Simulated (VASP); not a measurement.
# CdCuI3 (Pm-3m) in VASP: single point with PBE

Aim: the single point of CdCuI3 with PBE.

Everything below comes from runs of VASP 6.6.1. Logs are shortened: lines on timing, memory, paths and dates and some standing lists are left out, and cuts for length are marked.

### 1 The cell of the first run

Symmetry: Pm-3m, No. 221, cubic system. The conventional cell has a = 5.464 Å, b = 5.464 Å, c = 5.464 Å, α = 90.00°, β = 90.00°, γ = 90.00°. Within 5.1 Å of Cd (site symmetry m-3m) lie 12 I at 3.86 Å and 8 Cu at 4.73 Å. Cu (site symmetry m-3m) has 6 I at 2.73 Å within 3.6 Å. I (site symmetry 4/mmm) has 2 Cu at 2.73 Å within 3.6 Å.

### 2 Single point, PBE

Input file INCAR:

```
PREC = Accurate
ENCUT = 600
EDIFF = 1E-6
ISMEAR = 0
SIGMA = 0.1
LREAL = F
LASPH = T
NELM = 120
ALGO = Normal
ISIF = 2
LWAVE = F
LCHARG = T
GGA = PE
LELF = T
LVHAR = T
NBANDS = 30
GGA_COMPAT = F
```

Input file KPOINTS:

```
regular mesh
0
Gamma
  8 8 8
```

Input file POSCAR:

```
CdCuI3
1.0
    5.4640001073      0.0000000000      0.0000000000
    0.0000000000      5.4640001073      0.0000000000
    0.0000000000      0.0000000000      5.4640001073
Cd Cu I
1 1 3
Direct
    0.0000000000      0.0000000000      0.0000000000
    0.5000000000      0.5000000000      0.5000000000
    0.0000000000      0.5000000000      0.5000000000
    0.5000000000      0.0000000000      0.5000000000
    0.5000000000      0.5000000000      0.0000000000
```

Potentials or basis: VASP PAW PBE potentials, release 64 (Cd, Cu, I).

Run with:

```sh
$ cat potpaw_PBE.64/Cd/POTCAR potpaw_PBE.64/Cu/POTCAR potpaw_PBE.64/I/POTCAR > POTCAR
$ mpirun -np 1 vasp_std > vasp.out
```

OUTCAR:

```text
PREC = Accurate
   ENCUT = 600
   EDIFF = 1E-6
   ISMEAR = 0
   LREAL = F
   LASPH = T
   NELM = 120
   ISIF = 2
   GGA = PE

 ion  position               nearest neighbor table
   1  0.000  0.000  0.000-
   2  0.500  0.500  0.500-   3 2.73   4 2.73   5 2.73   5 2.73   4 2.73   3 2.73
   3  0.000  0.500  0.500-   2 2.73   2 2.73
   4  0.500  0.000  0.500-   2 2.73   2 2.73
   5  0.500  0.500  0.000-   2 2.73   2 2.73

  LATTYP: Found a simple cubic cell.
 ALAT       =     5.4640001073

  Lattice vectors:

 A1 = (   5.4640001073,   0.0000000000,   0.0000000000)
 A2 = (   0.0000000000,   5.4640001073,   0.0000000000)
 A3 = (   0.0000000000,   0.0000000000,   5.4640001073)

Analysis of symmetry for initial positions (statically):
=====================================================================
 Subroutine PRICEL returns:
 Original cell was already a primitive cell.

 Routine SETGRP: Setting up the symmetry group for a
 simple cubic supercell.

 Subroutine GETGRP returns: Found 48 space group operations
 (whereof 48 operations were pure point group operations)
 out of a pool of 48 trial point group operations.

The static configuration has the point symmetry O_h .

Analysis of symmetry for dynamics (positions and initial velocities):
=====================================================================
 Subroutine PRICEL returns:
 Original cell was already a primitive cell.

 Routine SETGRP: Setting up the symmetry group for a
 simple cubic supercell.

 Subroutine GETGRP returns: Found 48 space group operations
 (whereof 48 operations were pure point group operations)
 out of a pool of 48 trial point group operations.

The dynamic configuration has the point symmetry O_h .

 Subroutine INISYM returns: Found 48 space group operations
 (whereof 48 operations are pure point group operations),
 and found     1 'primitive' translations

----------------------------------------------------------------------------------------

                                     Primitive cell

  volume of cell :     163.1293

  direct lattice vectors                    reciprocal lattice vectors
     5.464000107  0.000000000  0.000000000     0.183016102  0.000000000  0.000000000
     0.000000000  5.464000107  0.000000000     0.000000000  0.183016102  0.000000000
     0.000000000  0.000000000  5.464000107     0.000000000  0.000000000  0.183016102

  length of vectors
     5.464000107  5.464000107  5.464000107     0.183016102  0.183016102  0.183016102

  position of ions in fractional coordinates (direct lattice)
     0.000000000  0.000000000  0.000000000
     0.500000000  0.500000000  0.500000000
     0.000000000  0.500000000  0.500000000
     0.500000000  0.000000000  0.500000000
     0.500000000  0.500000000  0.000000000

  ion indices of the primitive-cell ions
   primitive index   ion index
                 1           1
                 2           2
                 3           3
                 4           4
                 5           5

----------------------------------------------------------------------------------------

 KPOINTS: regular mesh

Automatic generation of k-mesh.
 Grid dimensions read from file:
 generate k-points for:    8    8    8

 Generating k-lattice:

  Cartesian coordinates                     Fractional coordinates (reciprocal lattice)
     0.022877013  0.000000000  0.000000000     0.125000000  0.000000000  0.000000000
     0.000000000  0.022877013  0.000000000     0.000000000  0.125000000  0.000000000
     0.000000000  0.000000000  0.022877013     0.000000000  0.000000000  0.125000000

  Length of vectors
     0.022877013  0.022877013  0.022877013

  Shift w.r.t. Gamma in fractional coordinates (k-lattice)
     0.000000000  0.000000000  0.000000000

 Subroutine IBZKPT returns following result:
 ===========================================

 Found     35 irreducible k-points:

 Following reciprocal coordinates:
            Coordinates               Weight
  0.000000  0.000000  0.000000      1.000000
  0.125000  0.000000  0.000000      6.000000
  0.250000  0.000000  0.000000      6.000000
  0.375000  0.000000  0.000000      6.000000
  0.500000  0.000000  0.000000      3.000000
  0.125000  0.125000  0.000000     12.000000
[... 16 lines left out ...]
  0.375000  0.375000  0.125000     24.000000
  0.500000  0.375000  0.125000     24.000000
 [... further k-points ...]
   k-points           NKPTS =     35   k-points in BZ     NKDIM =     35   number of bands    NBANDS=     30
   number of dos      NEDOS =    301   number of ions     NIONS =      5
   total plane-waves  NPLWV = 110592
   dimension x,y,z NGX =    48 NGY =   48 NGZ =   48
   dimension x,y,z NGXF=    96 NGYF=   96 NGZF=   96
   ions per type =               1   1   3
   NGX,Y,Z   is equivalent  to a cutoff of  14.60, 14.60, 14.60 a.u.
   NGXF,Y,Z  is equivalent  to a cutoff of  29.21, 29.21, 29.21 a.u.
 SYSTEM =  unknown system
   PREC   = accura    normal or accurate (medium, high low for compatibility)
   ISTART =      0    job   : 0-new  1-cont  2-samecut
   ICHARG =      2    charge: 1-file 2-atom 10-const
   ISPIN  =      1    spin polarized calculation?
   LNONCOLLINEAR =      F non collinear calculations
   LSORBIT =      F    spin-orbit coupling
   LASPH  =      T    aspherical Exc in radial PAW
   ENCUT  =  600.0 eV  44.10 Ry    6.64 a.u.  10.91 10.91 10.91*2*pi/ulx,y,z
   NELM   =    120;   NELMIN=  2; NELMDL= -5     # of ELM steps
   EDIFF  = 0.1E-05   stopping-criterion for ELM
   LREAL  =      F    real-space projection
   EDIFFG = 0.1E-04   stopping-criterion for IOM
   NSW    =      0    number of steps for IOM
   IBRION =     -1    ionic relax: 0-MD 1-quasi-New 2-CG
   NFREE  =      0    steps in history (QN), initial steepest desc. (CG)
   ISIF   =      2    stress and relaxation
   ISYM   =      2    0-nonsym 1-usesym 2-fastsym
   POTIM  = 0.5000    time-step for ionic-motion
   TEBEG  =    0.0;   TEEND  =   0.0 temperature during run
   PSTRESS=    0.0 pullay stress
   NELECT =      44.0000    total number of electrons
   NUPDOWN=      -1.0000    fix difference up-down
   EMIN   =  10.00;   EMAX   =-10.00  energy-range for DOS
   EFERMI =   0.00;   METHOD = LEGACY
   ISMEAR =     0;   SIGMA  =   0.10  broadening in eV -4-tet -1-fermi 0-gaus
   EFERMI_NEDOS =   21; number of points for ismear=-14 and -15
   IALGO  =     38    algorithm
   IMIX   =      4    mixing-type and parameters
     AMIX     =   0.40;   BMIX     =  1.00
     AMIX_MAG =   1.60;   BMIX_MAG =  1.00
  volume/ion in A,a.u.               =      32.63       220.17
  Fermi-wavevector in a.u.,A,eV,Ry     =   1.057747  1.998851 15.222581  1.118828
  Thomas-Fermi vector in A             =   2.193031
   LORBIT       =      0    0 simple, 1 ext, 2 COOP (PROOUT), +10 PAW based schemes
   GGA     = PE    functional components
   LHFCALC =     F    Hartree Fock is set to
   AEXX    =    0.0000 exact exchange contribution
   IVDW    =     0    specifies the selected vdW correction
   LEPSILON=     F    determine dielectric tensor
   LRPA    =     F    only Hartree local field effects (RPA)
 non-spin polarized calculation
 Gauss-broadening in eV      SIGMA  =   0.10
  energy-cutoff  :      600.00
  volume of cell :      163.13
 maximum number of plane-waves:      5520
 NGX is ok and might be reduce to    48

 number of electron      43.9999992 magnetization

 Free energy of the ion-electron system (eV)
  ---------------------------------------------------
  ext. energy  EPLUGINS =         0.00000000
  ---------------------------------------------------
  free energy    TOTEN  =        -8.68909190 eV

  energy without entropy =       -8.66318113  energy(sigma->0) =       -8.67613651

 E-fermi :   2.9690     XC(G=0):  -8.8670

 val. band max:        2.9637993596   @ k =   0.3750   0.2500   0.2500
 cond. band min:       2.9778796044   @ k =   0.2500   0.2500   0.2500
 fundamental gap:      0.0140802448
 Fermi energy:         2.9689800858

 k-point     1 :       0.0000    0.0000    0.0000
  band No.  band energies     occupation
      1      -9.8940      2.00000
      2      -8.6412      2.00000
      3      -8.6412      2.00000
      4      -4.8714      2.00000
      5      -4.8714      2.00000
      6      -4.8714      2.00000
[... 22 lines left out ...]
     29       8.7262      0.00000
     30       8.9833      0.00000

 k-point     2 :       0.1250    0.0000    0.0000
  band No.  band energies     occupation
      1      -9.8568      2.00000
      2      -8.6843      2.00000
      3      -8.6388      2.00000
      4      -4.8731      2.00000
      5      -4.8731      2.00000
      6      -4.8713      2.00000
[... 22 lines left out ...]
     29       9.0370      0.00000
     30       9.0843      0.00000

 k-point     3 :       0.2500    0.0000    0.0000
  band No.  band energies     occupation
      1      -9.7527      2.00000
      2      -8.8030      2.00000
      3      -8.6330      2.00000
      4      -4.8774      2.00000
      5      -4.8774      2.00000
      6      -4.8745      2.00000
[... 22 lines left out ...]
     29       9.3238      0.00000
     30       9.6903      0.00000

 k-point     4 :       0.3750    0.0000    0.0000
  band No.  band energies     occupation
      1      -9.6118      2.00000
      2      -8.9589      2.00000
      3      -8.6271      2.00000
      4      -4.8815      2.00000
      5      -4.8815      2.00000
      6      -4.8803      2.00000
[... 616 lines left out ...]
     29      10.4241      0.00000
     30      10.5776      0.00000

 k-point    23 :       0.3750    0.3750    0.1250
  band No.  band energies     occupation
      1      -9.3181      2.00000
      2      -8.9643      2.00000
      3      -8.8631      2.00000
      4      -4.8786      2.00000
      5      -4.8778      2.00000
      6      -4.8749      2.00000
[... 22 lines left out ...]
     29       9.7419      0.00000
     30      10.4796      0.00000

 k-point    24 :       0.5000    0.3750    0.1250
  band No.  band energies     occupation
      1      -9.2259      2.00000
      2      -9.0193      2.00000
      3      -8.8926      2.00000
      4      -4.8783      2.00000
      5      -4.8780      2.00000
      6      -4.8749      2.00000
[... 22 lines left out ...]
     29       9.5793      0.00000
     30      10.7256      0.00000

 [... further k-points ...]

------------------------ aborting loop because EDIFF is reached ----------------------------------------

  FORCE on cell =-STRESS in cart. coord.  units (eV):
  Direction    XX          YY          ZZ          XY          YZ          ZX
  --------------------------------------------------------------------------------------
  -------------------------------------------------------------------------------------
  Total        0.0496262      0.0496262      0.0496262     -0.0000000      0.0000000     -0.0000000
  in kB        0.4874049      0.4874049      0.4874049     -0.0000000      0.0000000     -0.0000000
  external PRESSURE =       0.4874049 kB  Pullay stress =       0.0000000 kB

 VOLUME and BASIS-vectors are now :
 -----------------------------------------------------------------------------
  energy-cutoff  :      600.00
  volume of cell :      163.13
      direct lattice vectors                 reciprocal lattice vectors
     5.464000107  0.000000000  0.000000000     0.183016102  0.000000000  0.000000000
     0.000000000  5.464000107  0.000000000     0.000000000  0.183016102  0.000000000
     0.000000000  0.000000000  5.464000107     0.000000000  0.000000000  0.183016102

 POSITION                                       TOTAL-FORCE (eV/Angst)
 -----------------------------------------------------------------------------------
      0.00000      0.00000      0.00000         0.000000      0.000000      0.000000
      2.73200      2.73200      2.73200         0.000000      0.000000      0.000000
      0.00000      2.73200      2.73200         0.000000      0.000000      0.000000
      2.73200      0.00000      2.73200         0.000000      0.000000      0.000000
      2.73200      2.73200      0.00000         0.000000      0.000000      0.000000
 -----------------------------------------------------------------------------------
    total drift:                                0.000000     -0.000000     -0.000000

  FREE ENERGIE OF THE ION-ELECTRON SYSTEM (eV)
  ---------------------------------------------------
  free  energy   TOTEN  =        -8.6890919013 eV

  energy  without entropy=       -8.6631811278  energy(sigma->0) =       -8.67613651
```

Wall time 4.1 min (1 thread of Intel Xeon 8481C, shared host); peak memory 0.46 GiB.

What came out:

| Item | Value |
| --- | --- |
| Free energy | -8.6891 eV |
| Pressure | 0.0 GPa |
| Band gap on the k mesh | zero (bands 22 and 23 overlap by 1.52 eV) |

Caveat: spin-orbit coupling is left out, which moves the levels of the heavy elements.
